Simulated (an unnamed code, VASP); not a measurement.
## Two plane-wave programs on SnSe2

The input POSCAR:

```
SnSe2
1.0
    3.7584894538      0.0000000000      0.0000000000
   -1.8792447269      3.2549473468      0.0000000000
    0.0000000000      0.0000000000     30.0650267632
Sn Se
1 2
Direct
    0.0000000000      0.0000000000      0.2993511388
    0.3333333333      0.6666666667      0.3524903192
    0.6666666667      0.3333333333      0.2462119584
```

INCAR.step1

```
ALGO     = Normal         # electronic algorithm
DIPOL    = 0.5 0.5 0.299
EDIFF    = 1E-5           # SCF threshold, eV
ENCUT    = 400            # plane-wave cutoff, eV
GGA      = PE             # functional
GGA_COMPAT= False        
IDIPOL   = 3            
ISIF     = 2              # what is computed and relaxed
ISMEAR   = 0              # smearing method
LASPH    = True           # aspherical terms in the spheres
LCHARG   = False          # write CHGCAR
LDIPOL   = True         
LREAL    = False          # projectors in reciprocal space
LWAVE    = True           # write WAVECAR
NBANDS   = 20             # bands
NELM     = 120            # most SCF steps
NELMDL   = -8           
PREC     = Accurate       # precision mode
SIGMA    = 0.01           # smearing width, eV
```

The input INCAR.step2:

```
ALGO     = Normal         # electronic algorithm
DIPOL    = 0.5 0.5 0.299
EDIFF    = 1E-6           # SCF threshold, eV
ENCUT    = 400            # plane-wave cutoff, eV
GGA      = PE             # functional
GGA_COMPAT= False        
HFSCREEN = 0.2079         # screening, 1/A
IDIPOL   = 3            
ISIF     = 2              # what is computed and relaxed
ISMEAR   = 0              # smearing method
ISTART   = 1            
LASPH    = True           # aspherical terms in the spheres
LCHARG   = False          # write CHGCAR
LDIPOL   = True         
LHFCALC  = True           # exact exchange
LREAL    = False          # projectors in reciprocal space
LWAVE    = False          # write WAVECAR
NBANDS   = 20             # bands
NELM     = 120            # most SCF steps
PREC     = Accurate       # precision mode
PRECFOCK = Normal       
SIGMA    = 0.01           # smearing width, eV
```

File KPOINTS:

```
k-points
0
Gamma
  6 6 1
```

Input for the unnamed code:

```yaml
crystal:
  lattice:
    - [3.7584894538, 0.0, 0.0]
    - [-1.8792447269, 3.2549473468, 0.0]
    - [0.0, 0.0, 30.0650267632]
  atoms:
    - { symbol: Sn, position: [0.0, 0.0, 0.2993511388] }
    - { symbol: Se, position: [0.3333333333, 0.6666666667, 0.3524903192] }
    - { symbol: Se, position: [0.6666666667, 0.3333333333, 0.2462119584] }
  periodic: [true, true, false]
kpoints:
  mp_grid: { grid: [6, 6, 1] }
  band_path:
    path:
      - [0.0, 0.0, 0.0]
      - [0.5, 0.0, 0.0]
      - [0.3333333333, 0.3333333333, 0.0]
      - [0.0, 0.114583, 0.0]
      - [0.0, 0.5, 0.0]
    npoints: 1
hamiltonian:
  xc: hse06
scf:
  occupations: { method: fixed }
  n_extra_bands: 4
output:
  forces: true
  stress: true
  eigenvalues: true
```

Change from the starting cell: hydrostatic strain -2.0%.

Alike in both runs: task single point; functional HSE06; k mesh 6 × 6 × 1; no spin polarisation.

|  | VASP | unnamed code |
| --- | --- | --- |
| version | VASP 6.6.1 | unnamed code |
| potentials or method | VASP PAW PBE potentials, release 64 (Sn_d, Se) | plane waves, PAW |
| plane-wave cutoff (eV) | 400 | 420 |
| occupations | gaussian, width 0.01 eV | fixed |
| valence electrons in the cell | 26 | 46 |

|  | VASP | unnamed code | unnamed code less VASP |
| --- | --- | --- | --- |
| gap on the k mesh at the Fermi level (eV) | 1.44 | 1.43 | -0.009 |
| rms of the force components (eV/Å) | 0.079 | 0.071 | -0.0074 |

Atom by atom the forces differ by 0.007 eV/Å (rms over components). VASP's potentials hold 26 valence electrons a cell and the unnamed code's 46, so a difference there can come from the potentials and not from the codes. The unnamed code's warnings: stress exchange threshold loose, stress scf threshold loose.

How long it took:

|  | unnamed code | VASP |
| --- | --- | --- |
| wall time | 61 s | not given |
| run on | 2 threads | 1 core |
| processor | AMD EPYC 7R13 (Zen 3) | AMD EPYC 7R43 (Zen 3) |
| GPUs | 1 NVIDIA H100 GPU | none |
| launch command | not recorded | `mpirun -np 1 vasp_std > vasp.out` |

Each run was timed once on a shared host, so it is rough. A time includes anything else that the run computed. The unnamed code was a development build. These times show the scale of the cost.
